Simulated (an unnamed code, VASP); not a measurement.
# Two plane-wave programs on Al64O

```
Al O
1.0
     0.00000    8.07786    8.07786
     8.07786    0.00000    8.07786
     8.07786    8.07786    0.00000
Al O
64 1
Cartesian
  0.0007 -0.0064 0.0303
  2.0191 1.9758 0.0307
  4.0299 4.0422 0.0030
  6.0963 6.0530 0.0306
  2.0171 -0.0113 2.0709
  4.0437 2.0193 2.0344
  6.0528 4.0284 2.0344
  8.0835 6.0551 2.0709
  4.0390 -0.0182 4.0797
  6.0613 2.0108 4.0304
  8.0904 4.0331 4.0796
  10.1090 6.0411 4.1871
  6.0986 0.0060 6.0632
  8.0661 1.9735 6.0632
  10.1186 3.8685 6.0632
  12.2813 6.0314 6.0632
  -0.0076 2.0538 1.9873
  2.0164 4.0490 1.9969
  4.0232 6.0558 1.9969
  6.0183 8.0798 1.9872
  1.9980 2.0664 3.9884
  4.0216 4.0505 4.0185
  6.0059 6.0741 3.9885
  7.9677 8.1824 3.9366
  4.0940 2.0671 6.0632
  6.0051 3.9783 6.0632
  7.7515 5.9984 6.0632
  10.1516 8.3989 6.0632
  6.0613 2.0108 8.0961
  8.0904 4.0331 8.0469
  10.1090 6.0411 7.9394
  12.1169 8.0597 8.0468
  -0.0059 4.0545 4.0309
  2.0255 6.0467 4.0136
  4.0177 8.0781 4.0309
  6.0116 10.1384 4.0204
  2.0261 4.0467 6.0632
  4.0254 6.0460 6.0632
  6.0241 8.1134 6.0632
  8.0366 10.1260 6.0632
  4.0216 4.0505 8.1080
  6.0059 6.0741 8.1380
  7.9677 8.1824 8.1899
  10.0759 10.1442 8.1380
  6.0528 4.0284 10.0921
  8.0835 6.0551 10.0556
  10.0950 8.0665 10.0556
  12.1216 10.0972 10.0921
  0.0036 6.0428 6.0632
  2.0293 8.0686 6.0632
  4.0447 10.0786 6.0632
  6.0713 12.1054 6.0632
  2.0255 6.0467 8.1129
  4.0177 8.0781 8.0956
  6.0116 10.1384 8.1061
  8.0719 12.1323 8.0956
  4.0232 6.0558 10.1295
  6.0183 8.0798 10.1392
  8.0702 10.1317 10.1392
  10.0942 12.1269 10.1296
  6.0963 6.0530 12.0958
  8.0786 8.0715 12.0962
  10.0970 10.0537 12.0958
  12.1078 12.1201 12.1235
  9.4280 6.7220 6.0632
```

Alike in both runs: task single point; functional PBE; k mesh 4 × 4 × 4; occupations methfessel-paxton of order 1, width 0.1 eV; no spin polarisation.

```csv
,VASP,unnamed code
version,VASP 6.6.1,unnamed code
potentials or method,"VASP PAW PBE potentials, release 64 (Al, O)",plane-wave PAW DFT
plane-wave cutoff (eV),520,420
valence electrons in the cell,198,198
```

```csv
,VASP,unnamed code,unnamed code less VASP
rms of the force components (eV/Å),0.039,0.039,+0.0003
```

Atom by atom the forces differ by 0.002 eV/Å (rms over components). With one functional, cell and mesh, what is left measures potentials, basis and numerics. The unnamed code's warnings: near symmetry operation missed by atoms, structure snapped to symmetry.

Cost of the runs:

|  | VASP | unnamed code |
| --- | --- | --- |
| wall time | not given | 89 s |
| run on | 1 MPI rank | 8 threads |
| processor | AMD EPYC 7R13 (Zen 3) | Intel Xeon at 2.7 GHz |
| GPUs | 1 NVIDIA H100 GPU | none |
| launch command | `mpirun -np 1 vasp_std > vasp.out` | `dft run input.yaml --threads 8 --pin off --max-ram 19783MiB --backend cpu --events-out ev --progress --plain --runs-dir out` |

Each time is that of a single run on a shared host, so it is rough. A time includes anything else that the run computed. The unnamed code was a development build.
